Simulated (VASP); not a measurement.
# BaTiO3 (P1) in VASP: single point with PBE

Aim: the single point of BaTiO3 with PBE.

All numbers are computed with VASP 6.6.1; they aren't measurements. Logs are shortened: lines on timing, memory, paths and dates and some standing lists are left out, and cuts for length are marked.

**1. The cell of the first run**

The typed cell holds 5 atoms: a = 3.973 Å, b = 3.980 Å, c = 4.062 Å, α = 90.83°, β = 90.19°, γ = 89.75°.

**2. Single point, PBE (atoms moved at random and the cell strained at random)**

Input file INCAR:

```
ALGO     = Normal         # electronic algorithm
EDIFF    = 1E-6           # SCF threshold, eV
ENCUT    = 520            # plane-wave cutoff, eV
GGA      = PE             # functional
ISIF     = 2              # what is computed and relaxed
ISMEAR   = 0              # smearing method
LASPH    = T              # aspherical terms in the spheres
LCHARG   = F              # write CHGCAR
LREAL    = F              # projectors in reciprocal space
LWAVE    = F              # write WAVECAR
NBANDS   = 28             # bands
NELM     = 60             # most SCF steps
PREC     = Accurate       # precision mode
SIGMA    = 0.02           # smearing width, eV
```

Input file KPOINTS:

```
k-points
0
Gamma
  6 6 6
```

Input file POSCAR:

```
BaTiO3
1.0
    3.9730786883      0.0106859545      0.0013535112
    0.0085761927      2.8346791701      2.7934729838
   -0.0066425956     -2.8928981027      2.8515129103
Ba Ti O
1 1 3
Direct
    0.0247989256     -0.0077689444     -0.0270272603
    0.4832934448      0.5197822080      0.4962960470
    0.0036277728      0.4949966192      0.5132536971
    0.4816635330      0.5118445490      1.0055478374
    0.4937571945      1.0010923576      0.4925253068
```

Potentials or basis: VASP PAW PBE potentials, release 64 (Ba_sv, Ti_sv, O).

Started as:

```sh
cat potpaw_PBE.64/Ba_sv/POTCAR potpaw_PBE.64/Ti_sv/POTCAR potpaw_PBE.64/O/POTCAR > POTCAR
mpirun -np 1 vasp_std > vasp.out
```

OUTCAR:

```text
EDIFF = 1E-6
   ENCUT = 520
   GGA = PE
   ISIF = 2
   ISMEAR = 0
   LASPH = T
   LREAL = F
   NELM = 60
   PREC = Accurate

 ion  position               nearest neighbor table
   1  0.025  0.992  0.973-   4 2.64   3 2.70   5 2.70   3 2.76   4 2.76   5 2.81   5 2.87   4 2.89
                             3 2.95   3 2.98   4 2.98   5 2.99   2 3.24   2 3.38   2 3.41   2 3.44
   2  0.483  0.520  0.496-   3 1.91   5 1.92   4 1.99   5 2.06   4 2.07   3 2.07   1 3.24   1 3.38
                             1 3.41   1 3.44   1 3.48   1 3.58   1 3.59   1 3.66
   3  0.004  0.495  0.513-   2 1.91   2 2.07   1 2.70   1 2.76   1 2.95   1 2.98
   4  0.482  0.512  0.006-   2 1.99   2 2.07   1 2.64   1 2.76   1 2.89   1 2.98
   5  0.494  0.001  0.493-   2 1.92   2 2.06   1 2.70   1 2.81   1 2.87   1 2.99

  LATTYP: Found a triclinic cell.
 ALAT       =     3.9798204557
 B/A-ratio  =     1.4184776668
 C/A-ratio  =     0.9983096809
 COS(alpha) =     0.0006554281
 COS(beta)  =     0.0043097195
 COS(gamma) =     0.6945272139

  Lattice vectors:

 A1 = (   0.0085761927,   2.8346791701,   2.7934729838)
 A2 = (   0.0019335971,  -0.0582189326,   5.6449858941)
 A3 = (   3.9730786883,   0.0106859545,   0.0013535112)

Analysis of symmetry for initial positions (statically):
=====================================================================
 Subroutine PRICEL returns:
 Original cell was already a primitive cell.

 Routine SETGRP: Setting up the symmetry group for a
 triclinic supercell.

 Subroutine GETGRP returns: Found  1 space group operations
 (whereof  1 operations were pure point group operations)
 out of a pool of  2 trial point group operations.

The static configuration has the point symmetry C_1 .

Analysis of symmetry for dynamics (positions and initial velocities):
=====================================================================
 Subroutine PRICEL returns:
 Original cell was already a primitive cell.

 Routine SETGRP: Setting up the symmetry group for a
 triclinic supercell.

 Subroutine GETGRP returns: Found  1 space group operations
 (whereof  1 operations were pure point group operations)
 out of a pool of  2 trial point group operations.

The dynamic configuration has the point symmetry C_1 .

 Subroutine INISYM returns: Found  1 space group operations
 (whereof  1 operations are pure point group operations),
 and found     1 'primitive' translations

----------------------------------------------------------------------------------------

                                     Primitive cell

  volume of cell :      64.2218

  direct lattice vectors                    reciprocal lattice vectors
     3.973078688  0.010685955  0.001353511     0.251695816 -0.000669726 -0.000093121
     0.008576193  2.834679170  2.793472984    -0.000535437  0.176408870  0.178967918
    -0.006642596 -2.892898103  2.851512910     0.000405067 -0.172817911  0.175365884

  length of vectors
     3.973093289  3.979820456  4.062022825     0.251696724  0.251296422  0.246210048

  position of ions in fractional coordinates (direct lattice)
     0.024798926  0.992231056  0.972972740
     0.483293445  0.519782208  0.496296047
     0.003627773  0.494996619  0.513253697
     0.481663533  0.511844549  0.005547837
     0.493757194  0.001092358  0.492525307

  ion indices of the primitive-cell ions
   primitive index   ion index
                 1           1
                 2           2
                 3           3
                 4           4
                 5           5

----------------------------------------------------------------------------------------

 KPOINTS: k-points

Automatic generation of k-mesh.
 Grid dimensions read from file:
 generate k-points for:    6    6    6

 Generating k-lattice:

  Cartesian coordinates                     Fractional coordinates (reciprocal lattice)
     0.041949303 -0.000111621 -0.000015520     0.166666667 -0.000000000  0.000000000
    -0.000089239  0.029401478  0.029827986     0.000000000  0.166666667  0.000000000
     0.000067511 -0.028802985  0.029227647     0.000000000 -0.000000000  0.166666667

  Length of vectors
     0.041949454  0.041882737  0.041035008

  Shift w.r.t. Gamma in fractional coordinates (k-lattice)
     0.000000000  0.000000000  0.000000000

 Subroutine IBZKPT returns following result:
 ===========================================

 Found    112 irreducible k-points:

 Following reciprocal coordinates:
            Coordinates               Weight
  0.000000  0.000000  0.000000      1.000000
  0.166667  0.000000 -0.000000      2.000000
  0.333333  0.000000 -0.000000      2.000000
  0.500000  0.000000 -0.000000      1.000000
 -0.000000  0.166667  0.000000      2.000000
  0.166667  0.166667  0.000000      2.000000
[... 16 lines left out ...]
  0.333333  0.000000  0.166667      2.000000
  0.500000 -0.000000  0.166667      2.000000
 [... further k-points ...]
   k-points           NKPTS =    112   k-points in BZ     NKDIM =    112   number of bands    NBANDS=     28
   number of dos      NEDOS =    301   number of ions     NIONS =      5
   total plane-waves  NPLWV =  27000
   dimension x,y,z NGX =    30 NGY =   30 NGZ =   30
   dimension x,y,z NGXF=    60 NGYF=   60 NGZF=   60
   ions per type =               1   1   3
   NGX,Y,Z   is equivalent  to a cutoff of  12.55, 12.53, 12.28 a.u.
   NGXF,Y,Z  is equivalent  to a cutoff of  25.11, 25.06, 24.56 a.u.
 SYSTEM =  unknown system
   PREC   = accura    normal or accurate (medium, high low for compatibility)
   ISTART =      0    job   : 0-new  1-cont  2-samecut
   ICHARG =      2    charge: 1-file 2-atom 10-const
   ISPIN  =      1    spin polarized calculation?
   LNONCOLLINEAR =      F non collinear calculations
   LSORBIT =      F    spin-orbit coupling
   LASPH  =      T    aspherical Exc in radial PAW
   ENCUT  =  520.0 eV  38.22 Ry    6.18 a.u.   7.39  7.40  7.55*2*pi/ulx,y,z
   NELM   =     60;   NELMIN=  2; NELMDL= -5     # of ELM steps
   EDIFF  = 0.1E-05   stopping-criterion for ELM
   LREAL  =      F    real-space projection
[... 7 lines left out ...]
   TEBEG  =    0.0;   TEEND  =   0.0 temperature during run
   PSTRESS=    0.0 pullay stress
   NELECT =      40.0000    total number of electrons
   NUPDOWN=      -1.0000    fix difference up-down
   EMIN   =  10.00;   EMAX   =-10.00  energy-range for DOS
   EFERMI =   0.00;   METHOD = LEGACY
   ISMEAR =     0;   SIGMA  =   0.02  broadening in eV -4-tet -1-fermi 0-gaus
   EFERMI_NEDOS =   21; number of points for ismear=-14 and -15
   IALGO  =     38    algorithm
   IMIX   =      4    mixing-type and parameters
     AMIX     =   0.40;   BMIX     =  1.00
     AMIX_MAG =   1.60;   BMIX_MAG =  1.00
  volume/ion in A,a.u.               =      12.84        86.68
  Fermi-wavevector in a.u.,A,eV,Ry     =   1.398086  2.642000 26.594568  1.954646
  Thomas-Fermi vector in A             =   2.521279
   LORBIT       =      0    0 simple, 1 ext, 2 COOP (PROOUT), +10 PAW based schemes
   GGA     = PE    functional components
   LHFCALC =     F    Hartree Fock is set to
   AEXX    =    0.0000 exact exchange contribution
   IVDW    =     0    specifies the selected vdW correction
   LEPSILON=     F    determine dielectric tensor
   LRPA    =     F    only Hartree local field effects (RPA)
 non-spin polarized calculation
 Gauss-broadening in eV      SIGMA  =   0.02
  energy-cutoff  :      520.00
  volume of cell :       64.22
 maximum number of plane-waves:      1757
 NGX is ok and might be reduce to    30

 number of electron      40.0000000 magnetization

 Free energy of the ion-electron system (eV)
  ---------------------------------------------------
  ext. energy  EPLUGINS =         0.00000000
  ---------------------------------------------------
  free energy    TOTEN  =       -39.79710342 eV

  energy without entropy =      -39.79710342  energy(sigma->0) =      -39.79710342

 E-fermi :   4.0696     XC(G=0): -11.2343

 val. band max:        3.7897797629   @ k =   0.5000   0.5000   0.5000
 cond. band min:       5.6065186737   @ k =   0.0000   0.0000   0.0000
 fundamental gap:      1.8167389109
 Fermi energy:         4.0695661175

 k-point     1 :       0.0000    0.0000    0.0000
  band No.  band energies     occupation
      1     -52.7678      2.00000
      2     -29.0024      2.00000
      3     -28.9956      2.00000
      4     -28.9778      2.00000
      5     -20.9819      2.00000
      6     -13.1077      2.00000
[... 20 lines left out ...]
     27       9.0874      0.00000
     28      11.1284      0.00000

 k-point     2 :       0.1667    0.0000   -0.0000
  band No.  band energies     occupation
      1     -52.7675      2.00000
      2     -29.0130      2.00000
      3     -28.9988      2.00000
      4     -28.9773      2.00000
      5     -20.9509      2.00000
      6     -13.1113      2.00000
[... 20 lines left out ...]
     27       9.5765      0.00000
     28      11.7859      0.00000

 k-point     3 :       0.3333    0.0000   -0.0000
  band No.  band energies     occupation
      1     -52.7670      2.00000
      2     -29.0410      2.00000
      3     -28.9982      2.00000
      4     -28.9762      2.00000
      5     -20.8878      2.00000
      6     -13.2185      2.00000
[... 20 lines left out ...]
     27      10.7014      0.00000
     28      12.1738      0.00000

 k-point     4 :       0.5000    0.0000   -0.0000
  band No.  band energies     occupation
      1     -52.7667      2.00000
      2     -29.0551      2.00000
      3     -28.9977      2.00000
      4     -28.9757      2.00000
      5     -20.8555      2.00000
      6     -13.2995      2.00000
[... 578 lines left out ...]
     27      10.0553      0.00000
     28      11.9868      0.00000

 k-point    23 :       0.3333    0.0000    0.1667
  band No.  band energies     occupation
      1     -52.7668      2.00000
      2     -29.0404      2.00000
      3     -29.0005      2.00000
      4     -28.9844      2.00000
      5     -20.8681      2.00000
      6     -13.1475      2.00000
[... 20 lines left out ...]
     27      11.1924      0.00000
     28      12.5088      0.00000

 k-point    24 :       0.5000   -0.0000    0.1667
  band No.  band energies     occupation
      1     -52.7665      2.00000
      2     -29.0544      2.00000
      3     -28.9999      2.00000
      4     -28.9838      2.00000
      5     -20.8385      2.00000
      6     -13.1938      2.00000
[... 20 lines left out ...]
     27      11.9556      0.00000
     28      12.4843      0.00000

 [... further k-points ...]
[... 5 lines left out ...]
  --------------------------------------------------------------------------------------
  -------------------------------------------------------------------------------------
  Total        2.8606545      1.2042217      3.0114504     -0.3941586      0.9244381     -0.4975913
  in kB       71.3663621     30.0423974     75.1283527     -9.8332959     23.0624776    -12.4136907
  external PRESSURE =      58.8457040 kB  Pullay stress =       0.0000000 kB

 VOLUME and BASIS-vectors are now :
 -----------------------------------------------------------------------------
  energy-cutoff  :      520.00
  volume of cell :       64.22
      direct lattice vectors                 reciprocal lattice vectors
     3.973078688  0.010685955  0.001353511     0.251695816 -0.000669726 -0.000093121
     0.008576193  2.834679170  2.793472984    -0.000535437  0.176408870  0.178967918
    -0.006642596 -2.892898103  2.851512910     0.000405067 -0.172817911  0.175365884

 POSITION                                       TOTAL-FORCE (eV/Angst)
 -----------------------------------------------------------------------------------
      0.10057     -0.00179      5.54625        -1.029615     -0.088426      1.000186
      1.92132      0.04285      2.86785         0.320538      0.231413     -0.571496
      0.01525     -0.08160      2.84631        -0.181758      0.276075     -0.146358
      1.91804      1.44001      1.44630         0.592479     -0.167701     -0.209736
      1.95847     -1.41645      1.40816         0.298356     -0.251360     -0.072597
 -----------------------------------------------------------------------------------
    total drift:                                0.000187     -0.000180      0.000224

  FREE ENERGIE OF THE ION-ELECTRON SYSTEM (eV)
  ---------------------------------------------------
  free  energy   TOTEN  =       -39.7971034206 eV

  energy  without entropy=      -39.7971034206  energy(sigma->0) =      -39.79710342
```

It took 92 s on 1 thread of Intel Xeon 6975P-C (Granite Rapids), shared host; peak memory 0.31 GiB.

Results:

```
Free energy            : -39.7971 eV
Pressure               : 5.9 GPa
Largest force          : 1.438 eV/Å
Band gap on the k mesh : 1.82 eV (least direct gap 1.97 eV)
```

Forces in eV/Å, atoms in the order of the input:
```
Ba  -1.030 -0.088  1.000
Ti   0.321  0.231 -0.571
O   -0.182  0.276 -0.146
O    0.592 -0.168 -0.210
O    0.298 -0.251 -0.073
```

Stress tensor (GPa, compression positive):
```
 7.14 -0.98 -1.24
-0.98  3.00  2.31
-1.24  2.31  7.51
```

Caveat: the cell differs from its parent crystal (atoms moved at random and the cell strained at random); the cell stands under pressure; spin-orbit coupling is left out, which moves the levels of the heavy elements; forces of over 1 eV/Å act on the atoms, so gaps and moduli don't describe the material at rest. A k mesh can miss the band edges.
